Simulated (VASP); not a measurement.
# AlN in VASP: notebook

The runs below take AlN through single point, with PBE+D3(BJ).

Everything below comes from runs of VASP 6.6.1. Logs are shortened: lines on timing, memory, paths and dates and some standing lists are left out, and cuts for length are marked.

**1. The cell of the first run**

The cell holds a slab with vacuum, 2 atoms: a = 3.177 Å, b = 3.177 Å, c = 28.000 Å, α = 90.00°, β = 90.00°, γ = 120.00°.

**2. Single point, PBE+D3(BJ)**

Input file INCAR:

```
SYSTEM = AlN
PREC     = Accurate       ! precision mode
ENCUT    = 520            ! plane-wave cutoff, eV
EDIFF    = 1E-6           ! SCF threshold, eV
ISMEAR   = 0              ! smearing method
SIGMA    = 0.02           ! smearing width, eV
LREAL    = .FALSE.        ! projectors in reciprocal space
LASPH    = .TRUE.         ! aspherical terms in the spheres
NELM     = 120            ! most SCF steps
ALGO     = Normal         ! electronic algorithm
ISIF     = 2              ! what is computed and relaxed
LWAVE    = .FALSE.        ! write WAVECAR
LCHARG   = .FALSE.        ! write CHGCAR
LDIPOL   = .TRUE.       
IDIPOL   = 3            
DIPOL    = 0.5 0.5 0.500
GGA      = PE             ! functional
IVDW     = 12             ! dispersion correction
NBANDS   = 11             ! bands
GGA_COMPAT= .FALSE.      
NELMDL   = -8
```

Input file KPOINTS:

```
Automatic mesh
0
G
  9 9 1
  0 0 0
```

Input file POSCAR:

```
AlN
1.0
    3.1770000000      0.0000000000      0.0000000000
   -1.5885000000      2.7513627078      0.0000000000
    0.0000000000      0.0000000000     28.0000000000
Al N
1 1
Direct
    0.3333333333      0.6666666667      0.5051071429
    0.6666666667      0.3333333333      0.4948928571
```

Potentials or basis: VASP PAW PBE potentials, release 64 (Al, N).

Launch:

```bash
$ cat potpaw_PBE.64/Al/POTCAR potpaw_PBE.64/N/POTCAR > POTCAR
$ mpirun -np 1 vasp_std > vasp.out
```

OUTCAR:

```text
SYSTEM = AlN
   PREC = Accurate
   ENCUT = 520
   EDIFF = 1E-6
   ISMEAR = 0
   LREAL = .FALSE.
   LASPH = .TRUE.
   NELM = 120
   ISIF = 2
   GGA = PE
   IVDW = 12
   NELMDL = -8
 IVDW          = 12

 ion  position               nearest neighbor table
   1  0.333  0.667  0.505-   2 1.86   2 1.86   2 1.86
   2  0.667  0.333  0.495-   1 1.86   1 1.86   1 1.86

  LATTYP: Found a hexagonal cell.
 ALAT       =     3.1770000000
 C/A-ratio  =     8.8133459238

  Lattice vectors:

 A1 = (   3.1770000000,   0.0000000000,   0.0000000000)
 A2 = (  -1.5885000000,   2.7513627078,   0.0000000000)
 A3 = (   0.0000000000,   0.0000000000,  28.0000000000)

Analysis of symmetry for initial positions (statically):
=====================================================================
 Subroutine PRICEL returns:
 Original cell was already a primitive cell.

 Routine SETGRP: Setting up the symmetry group for a
 hexagonal supercell.

 Subroutine GETGRP returns: Found  6 space group operations
 (whereof  6 operations were pure point group operations)
 out of a pool of 24 trial point group operations.

The static configuration has the point symmetry C_3v.

Analysis of symmetry for dynamics (positions and initial velocities):
=====================================================================
 Subroutine PRICEL returns:
 Original cell was already a primitive cell.

 Routine SETGRP: Setting up the symmetry group for a
 hexagonal supercell.

 Subroutine GETGRP returns: Found  6 space group operations
 (whereof  6 operations were pure point group operations)
 out of a pool of 24 trial point group operations.

The dynamic configuration has the point symmetry C_3v.

 Subroutine INISYM returns: Found  6 space group operations
 (whereof  6 operations are pure point group operations),
 and found     1 'primitive' translations

----------------------------------------------------------------------------------------

                                     Primitive cell

  volume of cell :     244.7502

  direct lattice vectors                    reciprocal lattice vectors
     3.177000000  0.000000000  0.000000000     0.314762354  0.181728130  0.000000000
    -1.588500000  2.751362708  0.000000000     0.000000000  0.363456260  0.000000000
     0.000000000  0.000000000 28.000000000     0.000000000  0.000000000  0.035714286

  length of vectors
     3.177000000  3.177000000 28.000000000     0.363456260  0.363456260  0.035714286

  position of ions in fractional coordinates (direct lattice)
     0.333333333  0.666666667  0.505107143
     0.666666667  0.333333333  0.494892857

  ion indices of the primitive-cell ions
   primitive index   ion index
                 1           1
                 2           2

----------------------------------------------------------------------------------------

 KPOINTS: Automatic mesh

Automatic generation of k-mesh.
 Grid dimensions read from file:
 generate k-points for:    9    9    1

 Generating k-lattice:

  Cartesian coordinates                     Fractional coordinates (reciprocal lattice)
     0.034973595  0.020192014  0.000000000     0.111111111 -0.000000000  0.000000000
     0.000000000  0.040384029  0.000000000     0.000000000  0.111111111  0.000000000
     0.000000000  0.000000000  0.035714286     0.000000000  0.000000000  1.000000000

  Length of vectors
     0.040384029  0.040384029  0.035714286

  Shift w.r.t. Gamma in fractional coordinates (k-lattice)
     0.000000000  0.000000000  0.000000000

 Subroutine IBZKPT returns following result:
 ===========================================

 Found     12 irreducible k-points:

 Following reciprocal coordinates:
            Coordinates               Weight
  0.000000  0.000000  0.000000      1.000000
  0.111111  0.000000  0.000000      6.000000
  0.222222  0.000000  0.000000      6.000000
  0.333333  0.000000  0.000000      6.000000
  0.444444  0.000000  0.000000      6.000000
  0.111111  0.111111  0.000000      6.000000
  0.222222  0.111111  0.000000     12.000000
  0.333333  0.111111  0.000000     12.000000
  0.444444  0.111111  0.000000      6.000000
  0.222222  0.222222  0.000000      6.000000
  0.333333  0.222222  0.000000     12.000000
  0.333333  0.333333  0.000000      2.000000
   k-points           NKPTS =     12   k-points in BZ     NKDIM =     12   number of bands    NBANDS=     11
   number of dos      NEDOS =    301   number of ions     NIONS =      2
   total plane-waves  NPLWV = 120960
   dimension x,y,z NGX =    24 NGY =   24 NGZ =  210
   dimension x,y,z NGXF=    48 NGYF=   48 NGZF=  420
   ions per type =               1   1
   NGX,Y,Z   is equivalent  to a cutoff of  12.56, 12.56, 12.47 a.u.
   NGXF,Y,Z  is equivalent  to a cutoff of  25.12, 25.12, 24.94 a.u.
 SYSTEM =  AlN
   PREC   = accura    normal or accurate (medium, high low for compatibility)
   ISTART =      0    job   : 0-new  1-cont  2-samecut
   ICHARG =      2    charge: 1-file 2-atom 10-const
   ISPIN  =      1    spin polarized calculation?
   LNONCOLLINEAR =      F non collinear calculations
   LSORBIT =      F    spin-orbit coupling
   LASPH  =      T    aspherical Exc in radial PAW
   ENCUT  =  520.0 eV  38.22 Ry    6.18 a.u.   5.91  5.91 52.06*2*pi/ulx,y,z
   NELM   =    120;   NELMIN=  2; NELMDL= -8     # of ELM steps
   EDIFF  = 0.1E-05   stopping-criterion for ELM
   LREAL  =      F    real-space projection
   EDIFFG = 0.1E-04   stopping-criterion for IOM
   NSW    =      0    number of steps for IOM
   IBRION =     -1    ionic relax: 0-MD 1-quasi-New 2-CG
   NFREE  =      0    steps in history (QN), initial steepest desc. (CG)
   ISIF   =      2    stress and relaxation
   ISYM   =      2    0-nonsym 1-usesym 2-fastsym
   POTIM  = 0.5000    time-step for ionic-motion
   TEBEG  =    0.0;   TEEND  =   0.0 temperature during run
   PSTRESS=    0.0 pullay stress
   NELECT =       8.0000    total number of electrons
   NUPDOWN=      -1.0000    fix difference up-down
   EMIN   =  10.00;   EMAX   =-10.00  energy-range for DOS
   EFERMI =   0.00;   METHOD = LEGACY
   ISMEAR =     0;   SIGMA  =   0.02  broadening in eV -4-tet -1-fermi 0-gaus
   EFERMI_NEDOS =   21; number of points for ismear=-14 and -15
   IALGO  =     38    algorithm
   IMIX   =      4    mixing-type and parameters
     AMIX     =   0.40;   BMIX     =  1.00
     AMIX_MAG =   1.60;   BMIX_MAG =  1.00
  volume/ion in A,a.u.               =     122.38       825.83
  Fermi-wavevector in a.u.,A,eV,Ry     =   0.523436  0.989151  3.727799  0.273986
  Thomas-Fermi vector in A             =   1.542715
   LORBIT       =      0    0 simple, 1 ext, 2 COOP (PROOUT), +10 PAW based schemes
   GGA     = PE    functional components
   LHFCALC =     F    Hartree Fock is set to
   AEXX    =    0.0000 exact exchange contribution
   IVDW    =    12    specifies the selected vdW correction
   LEPSILON=     F    determine dielectric tensor
   LRPA    =     F    only Hartree local field effects (RPA)
 non-spin polarized calculation
 Gauss-broadening in eV      SIGMA  =   0.02
  energy-cutoff  :      520.00
  volume of cell :      244.75
 maximum number of plane-waves:      6628
 NGX is ok and might be reduce to    24
   NGX = 11   NGY = 11   NGZ =105

 number of electron       8.0000001 magnetization

 dipolmoment           0.000000      0.000000     -0.091177 electrons x Angstroem

 Free energy of the ion-electron system (eV)
  ---------------------------------------------------
  ext. energy  EPLUGINS =         0.00000000
  ---------------------------------------------------
  free energy    TOTEN  =       -13.59232439 eV

  energy without entropy =      -13.59232439  energy(sigma->0) =      -13.59232439

 E-fermi :  -4.3422     XC(G=0):  -1.5187

 val. band max:       -4.4513809570   @ k =   0.3333   0.3333   0.0000
 cond. band min:      -2.1643292956   @ k =   0.0000   0.0000   0.0000
 fundamental gap:      2.2870516614
 Fermi energy:        -4.3422095528

 k-point     1 :       0.0000    0.0000    0.0000
  band No.  band energies     occupation
      1     -17.9270      2.00000
      2      -6.7579      2.00000
      3      -5.0245      2.00000
      4      -5.0245      2.00000
      5      -2.1643      0.00000
      6       0.0107      0.00000
      7       0.4575      0.00000
      8       1.1987      0.00000
      9       1.6825      0.00000
     10       2.3006      0.00000
     11       2.3430      0.00000

 k-point     2 :       0.1111    0.0000    0.0000
  band No.  band energies     occupation
      1     -17.8044      2.00000
      2      -6.6147      2.00000
      3      -5.6535      2.00000
      4      -5.1246      2.00000
      5      -1.8043      0.00000
      6       0.2915      0.00000
      7       0.7299      0.00000
      8       1.4455      0.00000
      9       1.8937      0.00000
     10       2.5350      0.00000
     11       2.6104      0.00000

 k-point     3 :       0.2222    0.0000    0.0000
  band No.  band energies     occupation
      1     -17.4686      2.00000
      2      -7.0387      2.00000
      3      -6.0410      2.00000
      4      -5.3625      2.00000
      5      -1.1290      0.00000
      6       1.0542      0.00000
      7       1.4929      0.00000
      8       2.0442      0.00000
      9       2.4969      0.00000
     10       3.1619      0.00000
     11       3.3463      0.00000
[... 99 lines left out ...]
 k-point    11 :       0.3333    0.2222    0.0000
  band No.  band energies     occupation
      1     -16.5607      2.00000
      2      -8.5728      2.00000
      3      -7.0725      2.00000
      4      -4.6121      2.00000
      5       0.2347      0.00000
      6       2.5108      0.00000
      7       3.8981      0.00000
      8       4.6053      0.00000
      9       5.0404      0.00000
     10       5.4798      0.00000
     11       5.6855      0.00000

 k-point    12 :       0.3333    0.3333    0.0000
  band No.  band energies     occupation
      1     -16.4698      2.00000
      2      -8.1851      2.00000
      3      -7.8407      2.00000
      4      -4.4514      2.00000
      5       0.4893      0.00000
      6       2.4505      0.00000
      7       4.3547      0.00000
      8       4.8208      0.00000
      9       5.7460      0.00000
     10       6.5052      0.00000
     11       6.5098      0.00000

------------------------ aborting loop because EDIFF is reached ----------------------------------------

 vacuum level on the upper side and lower side of the slab       (xc-potential included)        -0.936         0.916

 Edisp (eV)   -0.17773

 E8    (eV) :    -0.0732

  FORCE on cell =-STRESS in cart. coord.  units (eV):
  Direction    XX          YY          ZZ          XY          YZ          ZX
  --------------------------------------------------------------------------------------
  -------------------------------------------------------------------------------------
  Total      -2.13834    -2.13834    -0.50459     0.00000     0.00000    -0.00000
  in kB     -13.99792   -13.99792    -3.30310     0.00000     0.00000    -0.00000
  external pressure =      -10.43 kB  Pullay stress =        0.00 kB

 VOLUME and BASIS-vectors are now :
 -----------------------------------------------------------------------------
  energy-cutoff  :      520.00
  volume of cell :      244.75
      direct lattice vectors                 reciprocal lattice vectors
     3.177000000  0.000000000  0.000000000     0.314762354  0.181728130  0.000000000
    -1.588500000  2.751362708  0.000000000     0.000000000  0.363456260  0.000000000
     0.000000000  0.000000000 28.000000000     0.000000000  0.000000000  0.035714286

 POSITION                                       TOTAL-FORCE (eV/Angst)
 -----------------------------------------------------------------------------------
     -0.00000      1.83424     14.14300         0.000000     -0.000000     -1.735189
      1.58850      0.91712     13.85700        -0.000000      0.000000      1.735189
 -----------------------------------------------------------------------------------
    total drift:                               -0.000000      0.000000      0.000047

  FREE ENERGIE OF THE ION-ELECTRON SYSTEM (eV)
  ---------------------------------------------------
  free  energy   TOTEN  =       -13.7700585368 eV

  energy  without entropy=      -13.7700585368  energy(sigma->0) =      -13.77005854

 vacuum level on the upper side and lower side of the slab         0.042         1.932
```

It took 84 s on 1 thread of Intel Xeon (Emerald Rapids), shared host; peak memory 0.34 GiB.

What came out:

| Item | Value |
| --- | --- |
| Free energy | -13.7701 eV |
| Largest force | 1.735 eV/Å |
| Band gap on the k mesh | 2.29 eV (least direct gap 2.86 eV) |
| Dispersion energy per atom | -0.089 eV |

Forces in eV/Å, atoms in the order of the input:
```
Al   0.000  0.000 -1.735
N    0.000  0.000  1.735
```

**3. Single point, PBE+D3(BJ)**

This run uses another cell than the first one.

Input file INCAR:

```
SYSTEM = AlN
  PREC = Accurate
  ENCUT = 520
  EDIFF = 1E-6
  ISMEAR = 0
  SIGMA = 0.02
  LREAL = .False.
  LASPH = .True.
  NELM = 120
  ALGO = Normal
  ISIF = 2
  LWAVE = .False.
  LCHARG = .False.
  LDIPOL = .True.
  IDIPOL = 3
  DIPOL = 0.5 0.5 0.500
  GGA = PE
  IVDW = 12
  NBANDS = 11
  GGA_COMPAT = .False.
  NELMDL = -8
```

Input file KPOINTS:

```
regular mesh
0
Gamma
  9 9 1
  0 0 0
```

Input file POSCAR:

```
AlN
1.0
    3.0270000000      0.0000000000      0.0000000000
   -1.5135000000      2.6214588972      0.0000000000
    0.0000000000      0.0000000000     28.0000000000
Al N
1 1
Direct
    0.3333333333      0.6666666667      0.5076607143
    0.6666666667      0.3333333333      0.4923392857
```

Potentials or basis: VASP PAW PBE potentials, release 64 (Al, N).

Launch:

```bash
$ cat potpaw_PBE.64/Al/POTCAR potpaw_PBE.64/N/POTCAR > POTCAR
$ mpirun -np 1 vasp_std > vasp.out
```

OUTCAR:

```text
SYSTEM = AlN
   PREC = Accurate
   ENCUT = 520
   EDIFF = 1E-6
   ISMEAR = 0
   LREAL = .False.
   LASPH = .True.
   NELM = 120
   ISIF = 2
   GGA = PE
   IVDW = 12
   NELMDL = -8
 IVDW          = 12

 ion  position               nearest neighbor table
   1  0.333  0.667  0.508-   2 1.80   2 1.80   2 1.80
   2  0.667  0.333  0.492-   1 1.80   1 1.80   1 1.80

  LATTYP: Found a hexagonal cell.
 ALAT       =     3.0270000000
 C/A-ratio  =     9.2500825900

  Lattice vectors:

 A1 = (   3.0270000000,   0.0000000000,   0.0000000000)
[... 346 lines left out ...]
 Edisp (eV)   -0.19647

 E8    (eV) :    -0.0808

  FORCE on cell =-STRESS in cart. coord.  units (eV):
  Direction    XX          YY          ZZ          XY          YZ          ZX
  --------------------------------------------------------------------------------------
  -------------------------------------------------------------------------------------
  Total       2.18320     2.18320    -0.96433     0.00000     0.00000     0.00000
  in kB      15.74314    15.74314    -6.95382     0.00000     0.00000     0.00000
  external pressure =        8.18 kB  Pullay stress =        0.00 kB

 VOLUME and BASIS-vectors are now :
 -----------------------------------------------------------------------------
  energy-cutoff  :      520.00
  volume of cell :      222.18
      direct lattice vectors                 reciprocal lattice vectors
     3.027000000  0.000000000  0.000000000     0.330360093  0.190733488  0.000000000
    -1.513500000  2.621458897  0.000000000     0.000000000  0.381466977  0.000000000
     0.000000000  0.000000000 28.000000000     0.000000000  0.000000000  0.035714286

 POSITION                                       TOTAL-FORCE (eV/Angst)
 -----------------------------------------------------------------------------------
     -0.00000      1.74764     14.21450        -0.000000      0.000000     -2.235444
      1.51350      0.87382     13.78550         0.000000      0.000000      2.235444
 -----------------------------------------------------------------------------------
    total drift:                               -0.000000      0.000000     -0.000246

  FREE ENERGIE OF THE ION-ELECTRON SYSTEM (eV)
  ---------------------------------------------------
  free  energy   TOTEN  =       -13.4785211682 eV

  energy  without entropy=      -13.4785211682  energy(sigma->0) =      -13.47852117

 vacuum level on the upper side and lower side of the slab        -0.402         2.542
```

Run time: 86 s. Hardware: 1 thread of AMD EPYC (Zen 3), shared host; peak memory 0.31 GiB.

Results:

```
Free energy                : -13.4785 eV
Largest force              : 2.235 eV/Å
Band gap on the k mesh     : 1.98 eV (least direct gap 2.11 eV)
Dispersion energy per atom : -0.098 eV
```

Forces in eV/Å, atoms in the order of the input:
```
Al   0.000  0.000 -2.235
N    0.000  0.000  2.235
```
